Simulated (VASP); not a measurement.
Wanted: the native input for a VASP 6.6.1 run.

```
Task                   : relaxation of shape and atoms at fixed volume
Functional             : PBEsol
Potentials or basis    : VASP PAW PBE potentials, release 64 (Ac, Ag, Ge_d)
Cutoff                 : 600 eV
k mesh                 : 8 × 8 × 8
Occupations            : gaussian, width 0.05 eV
Spin                   : no spin polarisation
Dipole correction      : no
Further INCAR settings : ALGO = Normal; EDIFF = 1e-06; IBRION = 2; EDIFFG = -0.01; NSW = 60; ISIF = 4
```

The structure of AcAgGe lies in POSCAR:

```
AcAgGe
1.0
    4.4918899083      0.0000000000      0.0000000000
   -2.2459449541      3.8900907716      0.0000000000
    0.0000000000      0.0000000000      4.3720300805
Ac Ag Ge
1 1 1
Direct
    0.0000000000      0.0000000000      0.0000000000
    0.6666666667      0.3333333333      0.5000000000
    0.3333333333      0.6666666667      0.5000000000
```

The input as run:

INCAR

```
SYSTEM = AcAgGe
PREC = Accurate ; ENCUT = 600
EDIFF = 1E-6 ; ISMEAR = 0
SIGMA = 0.05 ; LREAL = .FALSE.
LASPH = .TRUE. ; NELM = 100
ALGO = Normal ; ISIF = 4
LWAVE = .FALSE. ; LCHARG = .FALSE.
GGA = PS ; IBRION = 2
NSW = 60 ; EDIFFG = -0.01
```

KPOINTS

```
regular mesh
0
G
  8 8 8
  0 0 0
```

Potentials or basis: VASP PAW PBE potentials, release 64 (Ac, Ag, Ge_d).

Command:

```sh
$ cat potpaw_PBE.64/Ac/POTCAR potpaw_PBE.64/Ag/POTCAR potpaw_PBE.64/Ge_d/POTCAR > POTCAR
$ mpirun -np 1 vasp_std > vasp.out
```

Results of the run:

```json
{
  "Pressure after relaxing": "-0.3 GPa",
  "Band gap on the k mesh": "zero (bands 18 and 19 overlap by 1.12 eV)"
}
```

Caveat: the PAW data sets were made with another functional, which shifts forces and pressure a little; spin-orbit coupling is left out, which moves the levels of the heavy elements.

Run time: 110 s on 1 thread of Intel(R) Xeon(R) Platinum 8259CL CPU @ 2.50GHz (Skylake/Cascade Lake), with other jobs on the host, peak memory 0.31 GiB.
